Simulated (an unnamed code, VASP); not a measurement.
**One calculation of Si7GeO15, two programs**

```
CELL_PARAMETERS angstrom
0.00000 5.08139 7.09441
5.08139 0.00000 7.09441
5.08139 5.08139 0.00000
ATOMIC_POSITIONS crystal
Si 0.26324 0.23567 0.48831
Si 0.76915 0.72455 0.00018
Si 0.14549 0.62017 0.10888
Si 0.61778 0.12335 0.64667
Si 0.38269 0.85805 0.37704
Si 0.87087 0.37464 0.86339
Si 0.00442 0.00264 0.24835
Ge 0.43951 0.52282 0.81042
O 0.04561 0.29538 0.65323
O 0.59948 0.73219 0.21348
O 0.12030 0.77051 0.21279
O 0.40689 0.24697 0.56313
O 0.93312 0.74002 0.03355
O 0.18196 0.00635 0.26613
O 0.63553 0.53005 0.82237
O 0.90365 0.17296 0.04690
O 0.35181 0.69620 0.57439
O 0.39460 0.00402 0.44855
O 0.90689 0.50206 0.93488
O 0.59052 0.26954 0.75852
O 0.82224 0.04972 0.45678
O 0.20873 0.39963 0.26586
O 0.65110 0.91481 0.81645
```

Alike in both runs: functional PBE; k mesh 1 × 1 × 1; occupations fermi-dirac, width 0.01 eV; no spin polarisation.

The unnamed code relaxed the structure, and its values are those at the end. VASP's run is a single point on that final structure, the one shown.

|  | VASP | unnamed code |
| --- | --- | --- |
| version | VASP 6.6.1 | unnamed code |
| potentials or method | VASP PAW PBE potentials, release 64 (Si, Ge_d, O), cutoff 520 eV | plane-wave PAW DFT |
| valence electrons in the cell | 132 | 132 |

```csv
,VASP,unnamed code,unnamed code less VASP
rms of the force components (eV/Å),0.023,0.001,-0.0215
```

The functional is the same, so the differences come from potentials, cutoffs and numerics.

Time and hardware:

|  | unnamed code | VASP |
| --- | --- | --- |
| wall time | 12 s | not given |
| run on | 8 threads | 1 core |
| processor | Intel Xeon Platinum 8488C (Sapphire Rapids) | Intel Xeon 6975P-C (Granite Rapids) |
| launch command | `dft run input.yaml --threads 8 --pin off --max-ram 19783MiB --backend cpu --events-out ev --progress --plain --runs-dir out` | `mpirun -np 1 vasp_gam > vasp.out` |

Each run was timed once on a host shared with other jobs, which can slow it. The unnamed code's time covers its whole relaxation, of 27 steps. The unnamed code was a development build.
